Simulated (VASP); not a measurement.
# ZrS2 in VASP: notebook

The runs below take ZrS2 through single point, with LDA.

Everything below comes from runs of VASP 6.6.1. Logs are shortened: lines on timing, memory, paths and dates and some standing lists are left out, and cuts for length are marked.

### Step 1. The cell of the first run

The cell holds a slab with vacuum, 27 atoms: a = 11.040 Å, b = 11.040 Å, c = 13.900 Å, α = 90.00°, β = 90.00°, γ = 120.00°.

### Step 2. Single point, LDA

Input file INCAR:

```
  PREC = Accurate
  ENCUT = 400
  EDIFF = 1E-6
  ISMEAR = -1
  SIGMA = 0.05
  LREAL = F
  LASPH = T
  NELM = 120
  ALGO = Normal
  ISIF = 2
  LWAVE = F
  LCHARG = F
  NBANDS = 127
  GGA_COMPAT = F
  NELMDL = -8
```

Input file KPOINTS:

```
regular mesh
0
Gamma
  1 1 1
```

Input file POSCAR:

```
ZrS2
1.0
   11.0400000000      0.0000000000      0.0000000000
   -5.5200000000      9.5609200000      0.0000000000
    0.0000000000      0.0000000000     13.9000000000
Zr S
9 18
Direct
    0.0081332531     -0.0021755229      0.1728992806
   -0.0224964605      0.3297172239      0.1618129496
    0.0203995508      0.6731360580      0.1958345324
    0.3462856355      0.0021546044      0.1756618705
    0.3097150980      0.3231801960      0.1742086331
    0.3438979302      0.6606581793      0.1522086331
    0.6839623775      0.0081059145      0.1992805755
    0.6605559453      0.3529053689      0.1689136691
    0.6688669746      0.6589114855      0.1771798561
    0.2235627776      0.1126146856      0.2844100719
    0.0974612745      0.2117160273      0.0695467626
    0.2164328813      0.4509817047      0.2665827338
    0.1056561865      0.5616928078      0.0809424460
    0.2399977666      0.7868071273      0.2905827338
    0.1111856357      0.8768821410      0.0792805755
    0.5509588698      0.1170807830      0.2785683453
    0.4355703867      0.2252712082      0.0811366906
    0.5384171171      0.4326675676      0.2810359712
    0.4477621835      0.5325533526      0.0719784173
    0.5368749828      0.7683151831      0.2691151079
    0.4491381341      0.8899248190      0.0703381295
    0.9074648414      0.1281362045      0.2803956835
    0.7524477576      0.2090802977      0.0763237410
    0.8842369604      0.4310463847      0.2784964029
    0.7934083494      0.5699869887      0.0759352518
    0.8815510431      0.7788267238      0.2830935252
    0.7729188761      0.8976855784      0.0785899281
```

Potentials or basis: VASP PAW LDA potentials, release 64 (Zr_sv, S).

Launch:

```sh
> cat potpaw_LDA.64/Zr_sv/POTCAR potpaw_LDA.64/S/POTCAR > POTCAR
> mpirun -np 1 vasp_gam > vasp.out
```

OUTCAR:

```text
PREC = Accurate
   ENCUT = 400
   EDIFF = 1E-6
   ISMEAR = -1
   LREAL = F
   LASPH = T
   NELM = 120
   ISIF = 2
   NELMDL = -8

 ion  position               nearest neighbor table
   1  0.008  0.998  0.173-  11 2.51  15 2.51  10 2.58  26 2.60  27 2.61  22 2.67   5 3.47   7 3.66
                             3 3.67   4 3.71   9 3.74   2 3.85
   2  0.978  0.330  0.162-  23 2.46  24 2.47  13 2.49  22 2.56  11 2.61  12 2.71   7 3.45   3 3.61
                             8 3.64   5 3.71   1 3.85   6 3.87
   3  0.020  0.673  0.196-  13 2.47  14 2.48  15 2.54  24 2.59  26 2.64  25 2.74   2 3.61   4 3.63
                             1 3.67   6 3.69   8 3.79   9 3.81
   4  0.346  0.002  0.176-  16 2.43  17 2.52  21 2.52  14 2.61  15 2.62  10 2.69   3 3.63   8 3.69
                             1 3.71   7 3.71   5 3.76   6 3.77
   5  0.310  0.323  0.174-  12 2.48  19 2.48  11 2.50  17 2.50  10 2.54  18 2.64   1 3.47   6 3.57
                             2 3.71   8 3.72   4 3.76   9 3.84
   6  0.344  0.661  0.152-  20 2.46  21 2.47  19 2.49  13 2.49  12 2.57  14 2.92   5 3.57   9 3.61
                             3 3.69   4 3.77   7 3.85   2 3.87
   7  0.684  0.008  0.199-  22 2.42  20 2.51  27 2.54  16 2.57  23 2.60  21 2.87   2 3.45   1 3.66
                             4 3.71   9 3.79   6 3.85
   8  0.661  0.353  0.169-  25 2.46  17 2.48  18 2.49  23 2.61  24 2.65  16 2.72   9 3.34   2 3.64
                             4 3.69   5 3.72   3 3.79
   9  0.669  0.659  0.177-  25 2.49  26 2.51  19 2.58  18 2.61  20 2.64  27 2.67   8 3.34   6 3.61
                             1 3.74   7 3.79   3 3.81   5 3.84
  10  0.224  0.113  0.284-   5 2.54   1 2.58   4 2.69
  11  0.097  0.212  0.070-   5 2.50   1 2.51   2 2.61
  12  0.216  0.451  0.267-   5 2.48   6 2.57   2 2.71
  13  0.106  0.562  0.081-   3 2.47   2 2.49   6 2.49
  14  0.240  0.787  0.291-   3 2.48   4 2.61   6 2.92
  15  0.111  0.877  0.079-   1 2.51   3 2.54   4 2.62
[... 10 lines left out ...]
  26  0.882  0.779  0.283-   9 2.51   1 2.60   3 2.64
  27  0.773  0.898  0.079-   7 2.54   1 2.61   9 2.67

  LATTYP: Found a hexagonal cell.
 ALAT       =    11.0400000000
 C/A-ratio  =     1.2590579710

  Lattice vectors:

 A1 = (  11.0400000000,   0.0000000000,   0.0000000000)
 A2 = (  -5.5200000000,   9.5609200000,   0.0000000000)
 A3 = (   0.0000000000,   0.0000000000,  13.9000000000)

Analysis of symmetry for initial positions (statically):
=====================================================================
 Subroutine PRICEL returns:
 Original cell was already a primitive cell.

 Routine SETGRP: Setting up the symmetry group for a
 hexagonal supercell.

 Subroutine GETGRP returns: Found  1 space group operations
 (whereof  1 operations were pure point group operations)
 out of a pool of 24 trial point group operations.

The static configuration has the point symmetry C_1 .

Analysis of symmetry for dynamics (positions and initial velocities):
=====================================================================
 Subroutine PRICEL returns:
 Original cell was already a primitive cell.

 Routine SETGRP: Setting up the symmetry group for a
 hexagonal supercell.

 Subroutine GETGRP returns: Found  1 space group operations
 (whereof  1 operations were pure point group operations)
 out of a pool of 24 trial point group operations.

The dynamic configuration has the point symmetry C_1 .

 Subroutine INISYM returns: Found  1 space group operations
 (whereof  1 operations are pure point group operations),
 and found     1 'primitive' translations

----------------------------------------------------------------------------------------

                                     Primitive cell

  volume of cell :    1467.1805

  direct lattice vectors                    reciprocal lattice vectors
    11.040000000  0.000000000  0.000000000     0.090579710  0.052296223  0.000000000
    -5.520000000  9.560920000  0.000000000     0.000000000  0.104592445  0.000000000
     0.000000000  0.000000000 13.900000000     0.000000000  0.000000000  0.071942446

  length of vectors
    11.040000000 11.039999604 13.900000000     0.104592441  0.104592445  0.071942446

  position of ions in fractional coordinates (direct lattice)
     0.008133253  0.997824477  0.172899281
     0.977503539  0.329717224  0.161812950
     0.020399551  0.673136058  0.195834532
     0.346285636  0.002154604  0.175661871
     0.309715098  0.323180196  0.174208633
     0.343897930  0.660658179  0.152208633
[... 19 lines left out ...]
     0.881551043  0.778826724  0.283093525
     0.772918876  0.897685578  0.078589928

  ion indices of the primitive-cell ions
   primitive index   ion index
                 1           1
                 2           2
                 3           3
                 4           4
                 5           5
                 6           6
[... 19 lines left out ...]
                26          26
                27          27

----------------------------------------------------------------------------------------

 KPOINTS: regular mesh

Automatic generation of k-mesh.
 Grid dimensions read from file:
 generate k-points for:    1    1    1

 Generating k-lattice:

  Cartesian coordinates                     Fractional coordinates (reciprocal lattice)
     0.090579710  0.052296223  0.000000000     1.000000000  0.000000000  0.000000000
     0.000000000  0.104592445  0.000000000     0.000000000  1.000000000  0.000000000
     0.000000000  0.000000000  0.071942446     0.000000000  0.000000000  1.000000000

  Length of vectors
     0.104592441  0.104592445  0.071942446

  Shift w.r.t. Gamma in fractional coordinates (k-lattice)
     0.000000000  0.000000000  0.000000000

 Subroutine IBZKPT returns following result:
 ===========================================

 Found      1 irreducible k-points:

 Following reciprocal coordinates:
            Coordinates               Weight
  0.000000  0.000000  0.000000      1.000000
   k-points           NKPTS =      1   k-points in BZ     NKDIM =      1   number of bands    NBANDS=    127
   number of dos      NEDOS =    301   number of ions     NIONS =     27
   total plane-waves  NPLWV = 497664
   dimension x,y,z NGX =    72 NGY =   72 NGZ =   96
   dimension x,y,z NGXF=   144 NGYF=  144 NGZF=  192
   ions per type =               9  18
   NGX,Y,Z   is equivalent  to a cutoff of  10.84, 10.84, 11.48 a.u.
   NGXF,Y,Z  is equivalent  to a cutoff of  21.68, 21.68, 22.96 a.u.
 SYSTEM =  unknown system
   PREC   = accura    normal or accurate (medium, high low for compatibility)
   ISTART =      0    job   : 0-new  1-cont  2-samecut
   ICHARG =      2    charge: 1-file 2-atom 10-const
   ISPIN  =      1    spin polarized calculation?
   LNONCOLLINEAR =      F non collinear calculations
   LSORBIT =      F    spin-orbit coupling
   LASPH  =      T    aspherical Exc in radial PAW
   ENCUT  =  400.0 eV  29.40 Ry    5.42 a.u.  18.00 18.00 22.67*2*pi/ulx,y,z
   NELM   =    120;   NELMIN=  2; NELMDL= -8     # of ELM steps
   EDIFF  = 0.1E-05   stopping-criterion for ELM
   LREAL  =      F    real-space projection
   EDIFFG = 0.1E-04   stopping-criterion for IOM
   NSW    =      0    number of steps for IOM
   IBRION =     -1    ionic relax: 0-MD 1-quasi-New 2-CG
   NFREE  =      0    steps in history (QN), initial steepest desc. (CG)
   ISIF   =      2    stress and relaxation
   ISYM   =      2    0-nonsym 1-usesym 2-fastsym
   POTIM  = 0.5000    time-step for ionic-motion
   TEBEG  =    0.0;   TEEND  =   0.0 temperature during run
   PSTRESS=    0.0 pullay stress
   NELECT =     216.0000    total number of electrons
   NUPDOWN=      -1.0000    fix difference up-down
   EMIN   =  10.00;   EMAX   =-10.00  energy-range for DOS
   EFERMI =   0.00;   METHOD = LEGACY
   ISMEAR =    -1;   SIGMA  =   0.05  broadening in eV -4-tet -1-fermi 0-gaus
   EFERMI_NEDOS =   21; number of points for ismear=-14 and -15
   IALGO  =     38    algorithm
   IMIX   =      4    mixing-type and parameters
     AMIX     =   0.40;   BMIX     =  1.00
     AMIX_MAG =   1.60;   BMIX_MAG =  1.00
  volume/ion in A,a.u.               =      54.34       366.70
  Fermi-wavevector in a.u.,A,eV,Ry     =   0.864433  1.633542 10.166888  0.747245
  Thomas-Fermi vector in A             =   1.982530
   LORBIT       =      0    0 simple, 1 ext, 2 COOP (PROOUT), +10 PAW based schemes
   GGA     = CA    functional components
   LHFCALC =     F    Hartree Fock is set to
   AEXX    =    0.0000 exact exchange contribution
   IVDW    =     0    specifies the selected vdW correction
   LEPSILON=     F    determine dielectric tensor
   LRPA    =     F    only Hartree local field effects (RPA)
 non-spin polarized calculation
  energy-cutoff  :      400.00
  volume of cell :     1467.18
 maximum number of plane-waves:     13289
   NGX = 37   NGY = 37   NGZ = 45

 number of electron     216.0000003 magnetization

 Free energy of the ion-electron system (eV)
  ---------------------------------------------------
  ext. energy  EPLUGINS =         0.00000000
  ---------------------------------------------------
  free energy    TOTEN  =      -206.35215635 eV

  energy without entropy =     -206.35213794  energy(sigma->0) =     -206.35214714

 E-fermi :  -1.4003     XC(G=0):  -4.7784

 val. band max:       -2.0304114106   @ k =   0.0000   0.0000   0.0000
 cond. band min:      -0.7776207097   @ k =   0.0000   0.0000   0.0000
 fundamental gap:      1.2527907008
 Fermi energy:        -1.4003106800

 k-point     1 :       0.0000    0.0000    0.0000
  band No.  band energies     occupation
      1     -50.6916      2.00000
      2     -50.6272      2.00000
      3     -50.5706      2.00000
      4     -50.5252      2.00000
      5     -50.5183      2.00000
      6     -50.4470      2.00000
[... 112 lines left out ...]
    119       0.4984      0.00000
    120       0.7331      0.00000
 [bands above 120 left out]

------------------------ aborting loop because EDIFF is reached ----------------------------------------

  FORCE on cell =-STRESS in cart. coord.  units (eV):
  Direction    XX          YY          ZZ          XY          YZ          ZX
  --------------------------------------------------------------------------------------
  -------------------------------------------------------------------------------------
  Total       -9.4231462     -6.0860453     -5.9880632      0.3572081     -0.7330132      0.4799980
  in kB      -10.2901796     -6.6460286     -6.5390311      0.3900752     -0.8004585      0.5241631
  external PRESSURE =      -7.8250798 kB  Pullay stress =       0.0000000 kB

 VOLUME and BASIS-vectors are now :
 -----------------------------------------------------------------------------
  energy-cutoff  :      400.00
  volume of cell :     1467.18
      direct lattice vectors                 reciprocal lattice vectors
    11.040000000  0.000000000  0.000000000     0.090579710  0.052296223  0.000000000
    -5.520000000  9.560920000  0.000000000     0.000000000  0.104592445  0.000000000
     0.000000000  0.000000000 13.900000000     0.000000000  0.000000000  0.071942446

 POSITION                                       TOTAL-FORCE (eV/Angst)
 -----------------------------------------------------------------------------------
     -5.41820      9.54012      2.40330         0.043693     -0.456401      0.302583
      8.97160      3.15240      2.24920         0.609508      0.241033      0.286336
     -3.49050      6.43580      2.72210        -0.055019      0.484423      0.814523
      3.81110      0.02060      2.44170         0.146542     -0.510020      0.174091
      1.63530      3.08990      2.42150        -0.188520     -0.038943      0.951522
      0.14980      6.31650      2.11570         0.091962      0.058951      0.495791
[... 19 lines left out ...]
      5.43320      7.44630      3.93500         0.157857     -0.068134     -0.471296
      3.57780      8.58270      1.09240         0.163274     -0.319558      0.737595
 -----------------------------------------------------------------------------------
    total drift:                               -0.000421     -0.000435     -0.000851

  FREE ENERGIE OF THE ION-ELECTRON SYSTEM (eV)
  ---------------------------------------------------
  free  energy   TOTEN  =      -206.3521563489 eV

  energy  without entropy=     -206.3521379392  energy(sigma->0) =     -206.35214714
```

It took 3.7 min on 1 thread of Intel Xeon 6975P-C (Granite Rapids), shared host; peak memory 0.65 GiB.

Results:

```yaml
Free_energy: -206.3522 eV
Largest_force: 1.257 eV/Å
```

Forces on the atoms (eV/Å):
```
Zr   0.044 -0.456  0.303
Zr   0.610  0.241  0.286
Zr  -0.055  0.484  0.815
Zr   0.147 -0.510  0.174
Zr  -0.189 -0.039  0.952
Zr   0.092  0.059  0.496
Zr  -0.491 -0.586 -0.635
Zr   0.542 -0.817  0.636
Zr  -0.163  1.033  0.301
S   -0.403 -0.252 -0.947
S    0.130  0.035  0.019
S    0.115 -0.062 -0.324
S   -0.288 -0.041 -0.689
S   -0.565 -0.290 -1.085
S   -0.320  0.127  0.298
S    0.322  0.132 -0.018
S    0.458 -0.388 -0.665
S    0.541  0.626 -0.495
S   -0.391  0.951 -0.397
S    0.473 -0.003  0.313
S   -0.337  0.389  0.351
S   -0.108 -0.260 -0.016
S    0.326  0.007  0.159
S   -0.444  0.272 -0.353
S   -0.367 -0.262  0.255
S    0.158 -0.068 -0.471
S    0.163 -0.320  0.738
```

Caveat: the k points lie up to 0.66 Å⁻¹ apart; there is no dipole correction, which matters where the two faces differ.

(Continued in part 2 of 3.)
